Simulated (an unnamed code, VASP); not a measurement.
**SiHC: VASP beside the unnamed code**

```
Si H C
1.0
     3.12869    0.00000    0.00000
    -1.56434    2.70952    0.00000
     0.00000    0.00000    7.34995
Si H C
2 2 2
Direct
  0.00000 0.00000 0.04733
  0.00000 0.00000 0.54733
  0.66667 0.33333 0.82046
  0.33333 0.66667 0.32046
  0.66667 0.33333 0.97685
  0.33333 0.66667 0.47685
```

Change from the starting cell: species swapped into the NaSnN type (P6_3mc, No. 186).

Alike in both runs: task relaxation of cell and atoms; functional PBE; k mesh 12 × 12 × 6; occupations gaussian, width 0.1 eV; no spin polarisation.

|  | VASP | unnamed code |
| --- | --- | --- |
| version | VASP 6.6.1 | unnamed code |
| potentials or method | VASP PAW PBE potentials, release 64 (Si, H, C), cutoff 600 eV | scalar-relativistic, plane waves, PAW |
| valence electrons in the cell | 18 | 18 |

|  | VASP | unnamed code | unnamed code less VASP |
| --- | --- | --- | --- |
| gap on the k mesh at the Fermi level, each at its own relaxed structure (eV) | none | none | - |
| relaxed volume (Å³/atom) | 10.36 | 10.40 | +0.042 |
| relaxed cell length with the largest relative difference (Å) | 7.286 | 7.316 | +0.0297 |

A gap of «none» marks a metal or a gap that the smearing closes.

How long it took:

|  | VASP | unnamed code |
| --- | --- | --- |
| wall time | not given | 45 s |
| run on | 1 core | 1 thread |
| processor | AMD EPYC 7R13 | Intel Xeon at 2.7 GHz |
| launch command | `mpirun -np 1 vasp_std > vasp.out` | `dft run input.yaml --threads 1 --pin off --max-ram 2560MiB --backend cpu --events-out ev --progress --plain --runs-dir out` |

Each run was timed once on a host shared with other jobs, which can slow it. The unnamed code's time covers its whole relaxation, of 5 steps. The unnamed code was a development build. These times show the scale of the cost.
